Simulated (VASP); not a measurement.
# SiSeS in VASP: further runs

The runs below take SiSeS through single point, with PBE, LDA, r2SCAN.

Everything below comes from runs of VASP 6.6.1. Logs are shortened: lines on timing, memory, paths and dates and some standing lists are left out, and cuts for length are marked.

## Step 1: The cell of the first run

The cell holds a slab with vacuum, 3 atoms: a = 3.392 Å, b = 3.392 Å, c = 29.172 Å, α = 90.00°, β = 90.00°, γ = 120.00°.

## Step 2: Single point, PBE

Input file INCAR:

```
PREC     = Accurate       # precision mode
ENCUT    = 520            # plane-wave cutoff, eV
EDIFF    = 1E-6           # SCF threshold, eV
ISMEAR   = 0              # smearing method
SIGMA    = 0.01           # smearing width, eV
LREAL    = False          # projectors in reciprocal space
LASPH    = True           # aspherical terms in the spheres
NELM     = 60             # most SCF steps
ALGO     = Normal         # electronic algorithm
ISIF     = 2              # what is computed and relaxed
LWAVE    = False          # write WAVECAR
LCHARG   = False          # write CHGCAR
LDIPOL   = True         
IDIPOL   = 3            
DIPOL    = 0.5 0.5 0.309
GGA      = PE             # functional
NBANDS   = 15             # bands
```

Input file KPOINTS:

```
Automatic mesh
0
Gamma
  6 6 1
```

Input file POSCAR:

```
SiSeS
1.0
    3.3923958128      0.0000000000      0.0000000000
   -1.6961979064      2.9379009536      0.0000000000
    0.0000000000      0.0000000000     29.1716634352
Si S Se
1 1 1
Direct
    0.0000000000      0.0000000000      0.3102008458
    0.3333333333      0.6666666667      0.3544682641
    0.6666666667      0.3333333333      0.2608866117
```

Potentials or basis: VASP PAW PBE potentials, release 64 (Si, S, Se).

The run is started by

```
cat potpaw_PBE.64/Si/POTCAR potpaw_PBE.64/S/POTCAR potpaw_PBE.64/Se/POTCAR > POTCAR
mpirun -np 1 vasp_std > vasp.out
```

OUTCAR:

```text
PREC = Accurate
   ENCUT = 520
   EDIFF = 1E-6
   ISMEAR = 0
   LREAL = False
   LASPH = True
   NELM = 60
   ISIF = 2
   GGA = PE

 ion  position               nearest neighbor table
   1  0.000  0.000  0.310-   2 2.35   2 2.35   2 2.35   3 2.43   3 2.43   3 2.43
   2  0.333  0.667  0.354-   1 2.35   1 2.35   1 2.35
   3  0.667  0.333  0.261-   1 2.43   1 2.43   1 2.43

  LATTYP: Found a hexagonal cell.
 ALAT       =     3.3923958128
 C/A-ratio  =     8.5991331923

  Lattice vectors:

 A1 = (   3.3923958128,   0.0000000000,   0.0000000000)
 A2 = (  -1.6961979064,   2.9379009536,   0.0000000000)
 A3 = (   0.0000000000,   0.0000000000,  29.1716634352)

Analysis of symmetry for initial positions (statically):
=====================================================================
 Subroutine PRICEL returns:
 Original cell was already a primitive cell.

 Routine SETGRP: Setting up the symmetry group for a
 hexagonal supercell.

 Subroutine GETGRP returns: Found  6 space group operations
 (whereof  6 operations were pure point group operations)
 out of a pool of 24 trial point group operations.

The static configuration has the point symmetry C_3v.

Analysis of symmetry for dynamics (positions and initial velocities):
=====================================================================
 Subroutine PRICEL returns:
 Original cell was already a primitive cell.

 Routine SETGRP: Setting up the symmetry group for a
 hexagonal supercell.

 Subroutine GETGRP returns: Found  6 space group operations
 (whereof  6 operations were pure point group operations)
 out of a pool of 24 trial point group operations.

The dynamic configuration has the point symmetry C_3v.

 Subroutine INISYM returns: Found  6 space group operations
 (whereof  6 operations are pure point group operations),
 and found     1 'primitive' translations

----------------------------------------------------------------------------------------

                                     Primitive cell

  volume of cell :     290.7401

  direct lattice vectors                    reciprocal lattice vectors
     3.392395813  0.000000000  0.000000000     0.294776923  0.170189536  0.000000000
    -1.696197906  2.937900954  0.000000000     0.000000000  0.340379072  0.000000000
     0.000000000  0.000000000 29.171663435     0.000000000  0.000000000  0.034279842

  length of vectors
     3.392395813  3.392395813 29.171663435     0.340379072  0.340379072  0.034279842

  position of ions in fractional coordinates (direct lattice)
     0.000000000  0.000000000  0.310200846
[... 80 lines left out ...]
   IMIX   =      4    mixing-type and parameters
     AMIX     =   0.40;   BMIX     =  1.00
     AMIX_MAG =   1.60;   BMIX_MAG =  1.00
  volume/ion in A,a.u.               =      96.91       654.00
  Fermi-wavevector in a.u.,A,eV,Ry     =   0.622701  1.176735  5.275755  0.387757
  Thomas-Fermi vector in A             =   1.682650
   LORBIT       =      0    0 simple, 1 ext, 2 COOP (PROOUT), +10 PAW based schemes
   GGA     = PE    functional components
   LHFCALC =     F    Hartree Fock is set to
   AEXX    =    0.0000 exact exchange contribution
   IVDW    =     0    specifies the selected vdW correction
   LEPSILON=     F    determine dielectric tensor
   LRPA    =     F    only Hartree local field effects (RPA)
 non-spin polarized calculation
 Gauss-broadening in eV      SIGMA  =   0.01
  energy-cutoff  :      520.00
  volume of cell :      290.74
 maximum number of plane-waves:      7844
 NGX is ok and might be reduce to    28
   NGX = 13   NGY = 13   NGZ =109

 number of electron      16.0000000 magnetization

 dipolmoment           0.000000      0.000000      0.017240 electrons x Angstroem

 Free energy of the ion-electron system (eV)
  ---------------------------------------------------
  ext. energy  EPLUGINS =         0.00000000
  ---------------------------------------------------
  free energy    TOTEN  =       -14.25968522 eV

  energy without entropy =      -14.25968522  energy(sigma->0) =      -14.25968522

 E-fermi :  -3.6670     XC(G=0):  -2.3331

 val. band max:       -3.7143119640   @ k =   0.1667   0.0000   0.0000
 cond. band min:      -2.9400016763   @ k =   0.5000   0.0000   0.0000
 fundamental gap:      0.7743102878
 Fermi energy:        -3.6669644284

 k-point     1 :       0.0000    0.0000    0.0000
  band No.  band energies     occupation
      1     -19.0123      2.00000
      2     -16.6714      2.00000
      3      -9.5339      2.00000
      4      -5.1230      2.00000
      5      -4.8808      2.00000
      6      -4.8808      2.00000
      7      -3.7157      2.00000
      8      -3.7157      2.00000
      9      -0.9217      0.00000
     10       0.2696      0.00000
     11       0.9294      0.00000
     12       0.9294      0.00000
     13       1.5591      0.00000
     14       1.9082      0.00000
[... 95 lines left out ...]
      2     -15.7905      2.00000
      3     -12.0517      2.00000
      4      -8.8400      2.00000
      5      -8.5507      2.00000
      6      -8.2138      2.00000
      7      -5.0822      2.00000
      8      -4.8638      2.00000
      9      -1.2113      0.00000
     10       2.1599      0.00000
     11       2.3634      0.00000
     12       3.3412      0.00000
     13       4.7997      0.00000
     14       4.9583      0.00000
     15       5.4996      0.00000

------------------------ aborting loop because EDIFF is reached ----------------------------------------

 vacuum level on the upper side and lower side of the slab       (xc-potential included)         0.146        -0.161

  FORCE on cell =-STRESS in cart. coord.  units (eV):
  Direction    XX          YY          ZZ          XY          YZ          ZX
  --------------------------------------------------------------------------------------
  -------------------------------------------------------------------------------------
  Total        0.5779506      0.5779506      0.6179073     -0.0000000     -0.0000000      0.0000000
  in kB        3.1849048      3.1849048      3.4050933     -0.0000000     -0.0000000      0.0000000
  external PRESSURE =       3.2583010 kB  Pullay stress =       0.0000000 kB

 VOLUME and BASIS-vectors are now :
 -----------------------------------------------------------------------------
  energy-cutoff  :      520.00
  volume of cell :      290.74
      direct lattice vectors                 reciprocal lattice vectors
     3.392395813  0.000000000  0.000000000     0.294776923  0.170189536  0.000000000
    -1.696197906  2.937900954  0.000000000     0.000000000  0.340379072  0.000000000
     0.000000000  0.000000000 29.171663435     0.000000000  0.000000000  0.034279842

 POSITION                                       TOTAL-FORCE (eV/Angst)
 -----------------------------------------------------------------------------------
      0.00000      0.00000      9.04907         0.000000     -0.000000      0.092050
     -0.00000      1.95860     10.34043         0.000000     -0.000000      0.181576
      1.69620      0.97930      7.61050        -0.000000      0.000000     -0.273626
 -----------------------------------------------------------------------------------
    total drift:                               -0.000000      0.000000     -0.000057

  FREE ENERGIE OF THE ION-ELECTRON SYSTEM (eV)
  ---------------------------------------------------
  free  energy   TOTEN  =       -14.2596852217 eV

  energy  without entropy=      -14.2596852217  energy(sigma->0) =      -14.25968522

 vacuum level on the upper side and lower side of the slab         2.331         2.018
```

stdout:

```text
POSCAR found type information on POSCAR SiS Se
 POSCAR found :  3 types and       3 ions
 scaLAPACK will be used
 LDA part: xc-table for (Slater+PW92), standard interpolation
 POSCAR, INCAR and KPOINTS ok, starting setup
 FFT: planning ... GRIDC
 FFT: planning ... GRID_SOFT
 FFT: planning ... GRID
 WAVECAR not read
 entering main loop
```

It took 48 s on 1 thread of AMD EPYC 9R45 (Zen 5), shared host; peak memory 0.4 GiB.

Results:

* Free energy: -14.2597 eV
* Largest force: 0.274 eV/Å
* Band gap on the k mesh: 0.77 eV, indirect (least direct gap 1.45 eV)

Forces on the atoms (eV/Å):
```
Si   0.000  0.000  0.092
S    0.000  0.000  0.182
Se   0.000  0.000 -0.274
```

## Step 3: Single point, LDA

Input file INCAR:

```
SYSTEM = SiSeS
PREC     = Accurate       ! precision mode
ENCUT    = 520            ! plane-wave cutoff, eV
EDIFF    = 1E-6           ! SCF threshold, eV
ISMEAR   = 0              ! smearing method
SIGMA    = 0.01           ! smearing width, eV
LREAL    = .FALSE.        ! projectors in reciprocal space
LASPH    = .TRUE.         ! aspherical terms in the spheres
NELM     = 80             ! most SCF steps
ALGO     = Normal         ! electronic algorithm
ISIF     = 2              ! what is computed and relaxed
LWAVE    = .FALSE.        ! write WAVECAR
LCHARG   = .FALSE.        ! write CHGCAR
LDIPOL   = .TRUE.       
IDIPOL   = 3            
DIPOL    = 0.5 0.5 0.309
NBANDS   = 15             ! bands
```

Input file KPOINTS:

```
regular mesh
0
G
  6 6 1
  0 0 0
```

POSCAR is that of step 2.

Potentials or basis: VASP PAW LDA potentials, release 64 (Si, S, Se).

The run is started by

```
cat potpaw_LDA.64/Si/POTCAR potpaw_LDA.64/S/POTCAR potpaw_LDA.64/Se/POTCAR > POTCAR
mpirun -np 1 vasp_std > vasp.out
```

OUTCAR:

```text
SYSTEM = SiSeS
   PREC = Accurate
   ENCUT = 520
   EDIFF = 1E-6
   ISMEAR = 0
   LREAL = .FALSE.
   LASPH = .TRUE.
   NELM = 80
   ISIF = 2

 ion  position               nearest neighbor table
   1  0.000  0.000  0.310-   2 2.35   2 2.35   2 2.35   3 2.43   3 2.43   3 2.43
   2  0.333  0.667  0.354-   1 2.35   1 2.35   1 2.35
   3  0.667  0.333  0.261-   1 2.43   1 2.43   1 2.43

  LATTYP: Found a hexagonal cell.
 ALAT       =     3.3923958128
 C/A-ratio  =     8.5991331923

  Lattice vectors:

 A1 = (   3.3923958128,   0.0000000000,   0.0000000000)
 A2 = (  -1.6961979064,   2.9379009536,   0.0000000000)
 A3 = (   0.0000000000,   0.0000000000,  29.1716634352)

Analysis of symmetry for initial positions (statically):
=====================================================================
 Subroutine PRICEL returns:
 Original cell was already a primitive cell.

 Routine SETGRP: Setting up the symmetry group for a
 hexagonal supercell.

 Subroutine GETGRP returns: Found  6 space group operations
 (whereof  6 operations were pure point group operations)
 out of a pool of 24 trial point group operations.

The static configuration has the point symmetry C_3v.

Analysis of symmetry for dynamics (positions and initial velocities):
=====================================================================
 Subroutine PRICEL returns:
 Original cell was already a primitive cell.

 Routine SETGRP: Setting up the symmetry group for a
 hexagonal supercell.

 Subroutine GETGRP returns: Found  6 space group operations
 (whereof  6 operations were pure point group operations)
 out of a pool of 24 trial point group operations.

The dynamic configuration has the point symmetry C_3v.

 Subroutine INISYM returns: Found  6 space group operations
 (whereof  6 operations are pure point group operations),
 and found     1 'primitive' translations

----------------------------------------------------------------------------------------

                                     Primitive cell

  volume of cell :     290.7401

[... 114 lines left out ...]

 Free energy of the ion-electron system (eV)
  ---------------------------------------------------
  ext. energy  EPLUGINS =         0.00000000
  ---------------------------------------------------
  free energy    TOTEN  =       -16.10473423 eV

  energy without entropy =      -16.10473423  energy(sigma->0) =      -16.10473423

 E-fermi :  -3.8639     XC(G=0):  -2.3845

 val. band max:       -3.9090735329   @ k =   0.1667   0.0000   0.0000
 cond. band min:      -3.2426324401   @ k =   0.5000   0.0000   0.0000
 fundamental gap:      0.6664410928
 Fermi energy:        -3.8639378725

 k-point     1 :       0.0000    0.0000    0.0000
  band No.  band energies     occupation
      1     -19.1943      2.00000
      2     -16.8478      2.00000
      3      -9.7296      2.00000
      4      -5.3289      2.00000
      5      -5.0597      2.00000
      6      -5.0597      2.00000
      7      -3.9193      2.00000
      8      -3.9193      2.00000
      9      -1.2500      0.00000
     10      -0.0480      0.00000
     11       0.6726      0.00000
     12       0.6726      0.00000
     13       1.5291      0.00000
     14       1.9080      0.00000
[... 95 lines left out ...]
      2     -16.0115      2.00000
      3     -12.2583      2.00000
      4      -9.0636      2.00000
      5      -8.7544      2.00000
      6      -8.4218      2.00000
      7      -5.2706      2.00000
      8      -5.0595      2.00000
      9      -1.4946      0.00000
     10       1.8742      0.00000
     11       2.0550      0.00000
     12       3.0573      0.00000
     13       4.4922      0.00000
     14       4.6782      0.00000
     15       5.2380      0.00000

------------------------ aborting loop because EDIFF is reached ----------------------------------------

 vacuum level on the upper side and lower side of the slab       (xc-potential included)         0.130        -0.145

  FORCE on cell =-STRESS in cart. coord.  units (eV):
  Direction    XX          YY          ZZ          XY          YZ          ZX
  --------------------------------------------------------------------------------------
  -------------------------------------------------------------------------------------
  Total       -1.1545687     -1.1545687     -0.3689500     -0.0000000      0.0000000      0.0000000
  in kB       -6.3624661     -6.3624661     -2.0331676     -0.0000000      0.0000000      0.0000000
  external PRESSURE =      -4.9193666 kB  Pullay stress =       0.0000000 kB

 VOLUME and BASIS-vectors are now :
 -----------------------------------------------------------------------------
  energy-cutoff  :      520.00
  volume of cell :      290.74
      direct lattice vectors                 reciprocal lattice vectors
     3.392395813  0.000000000  0.000000000     0.294776923  0.170189536  0.000000000
    -1.696197906  2.937900954  0.000000000     0.000000000  0.340379072  0.000000000
     0.000000000  0.000000000 29.171663435     0.000000000  0.000000000  0.034279842

 POSITION                                       TOTAL-FORCE (eV/Angst)
 -----------------------------------------------------------------------------------
      0.00000      0.00000      9.04907         0.000000      0.000000      0.037168
     -0.00000      1.95860     10.34043        -0.000000     -0.000000     -0.151109
      1.69620      0.97930      7.61050         0.000000      0.000000      0.113941
 -----------------------------------------------------------------------------------
    total drift:                                0.000000     -0.000000     -0.000064

  FREE ENERGIE OF THE ION-ELECTRON SYSTEM (eV)
  ---------------------------------------------------
  free  energy   TOTEN  =       -16.1047342281 eV

  energy  without entropy=      -16.1047342280  energy(sigma->0) =      -16.10473423

 vacuum level on the upper side and lower side of the slab         2.358         2.077
```

stdout:

```text
POSCAR found type information on POSCAR SiS Se
 POSCAR found :  3 types and       3 ions
 scaLAPACK will be used
 LDA part: xc-table for (Slater(with rela. corr.)+CA(PZ))
 , standard interpolation
 POSCAR, INCAR and KPOINTS ok, starting setup
 FFT: planning ... GRIDC
 FFT: planning ... GRID_SOFT
 FFT: planning ... GRID
 WAVECAR not read
 entering main loop
```

Wall time 38 s (1 thread of AMD EPYC 9R45 (Zen 5), shared host); peak memory 0.3 GiB.

Results:

```yaml
Free_energy: -16.1047 eV
Largest_force: 0.151 eV/Å
Band_gap_on_the_k_mesh: 0.67 eV, indirect (least direct gap 1.34 eV)
```

Forces on the atoms (eV/Å):
```
Si   0.000  0.000  0.037
S    0.000  0.000 -0.151
Se   0.000  0.000  0.114
```

## Step 4: Single point, r2SCAN

POSCAR is that of step 3.

Input file INCAR.step1:

```
  PREC = Accurate
  ENCUT = 520
  ISMEAR = 0
  SIGMA = 0.01
  LREAL = False
  LASPH = True
  NELM = 100
  LDIPOL = True
  IDIPOL = 3
  DIPOL = 0.5 0.5 0.309
  NBANDS = 15
  GGA = PE
  ALGO = Normal
  EDIFF = 1E-4
  LWAVE = True
  LCHARG = False
```

Input file INCAR.step2:

```
  PREC = Accurate
  ENCUT = 520
  EDIFF = 1E-7
  ISMEAR = 0
  SIGMA = 0.01
  LREAL = False
  LASPH = True
  NELM = 100
  ALGO = Normal
  ISIF = 2
  LWAVE = False
  LCHARG = False
  LDIPOL = True
  IDIPOL = 3
  DIPOL = 0.5 0.5 0.309
  METAGGA = R2SCAN
  LMIXTAU = True
  NBANDS = 15
  ISTART = 1
```

Input file KPOINTS:

```
regular mesh
0
Gamma
  6 6 1
```

Potentials or basis: VASP PAW PBE potentials, release 64 (Si, S, Se).

The run is started by

```
cat potpaw_PBE.64/Si/POTCAR potpaw_PBE.64/S/POTCAR potpaw_PBE.64/Se/POTCAR > POTCAR
cp INCAR.step1 INCAR
mpirun -np 1 vasp_std > vasp.out
cp INCAR.step2 INCAR
mpirun -np 1 vasp_std > vasp.out
```

Wall time 4.2 min (1 thread of AMD EPYC 9R45 (Zen 5), shared host); peak memory 0.44 GiB.

It converged, with:

```
Free energy            : -32.4590 eV
Largest force          : 0.033 eV/Å
Band gap on the k mesh : 1.11 eV, indirect (least direct gap 1.80 eV)
```

Forces in eV/Å, atoms in the order of the input:
```
Si   0.000  0.000  0.012
S    0.000  0.000 -0.033
Se   0.000  0.000  0.021
```

Levels at points of the mesh, in eV from the valence-band top:
| k point | band 4 | band 5 | band 6 | band 7 | band 8 | band 9 | band 10 | band 11 | band 12 | band 13 |
| --- | --- | --- | --- | --- | --- | --- | --- | --- | --- | --- |
| (0.00, 0.00, 0.00) | -1.44 | -1.22 | -1.22 | 0.00 | 0.00 | 3.35 | 4.57 | 5.02 | 5.02 | 5.94 |
| (0.50, 0.00, 0.00) | -6.04 | -3.36 | -2.91 | -1.26 | -0.70 | 1.11 | 4.98 | 5.63 | 6.59 | 6.89 |

Caveat: the PAW data sets were made with another functional, which shifts forces and pressure a little.

## Step 5: The runs side by side

```csv
level,potentials or basis,gap on the mesh (eV),largest force (eV/Å)
PBE,"VASP PAW PBE potentials, release 64 (Si, S, Se)",0.77,0.27
LDA,"VASP PAW LDA potentials, release 64 (Si, S, Se)",0.67,0.15
r2SCAN,"VASP PAW PBE potentials, release 64 (Si, S, Se)",1.11,0.03
```

Alike in all rows: task single point; no spin polarisation; cell as given; k mesh 6 × 6 × 1; cutoff (eV) 520; smearing gaussian 0.01 eV.

Caveats: the PAW data sets were made with another functional, which shifts forces and pressure a little (some runs).

Total energies depend on the potentials used, so only differences within one code and one set of settings carry meaning.
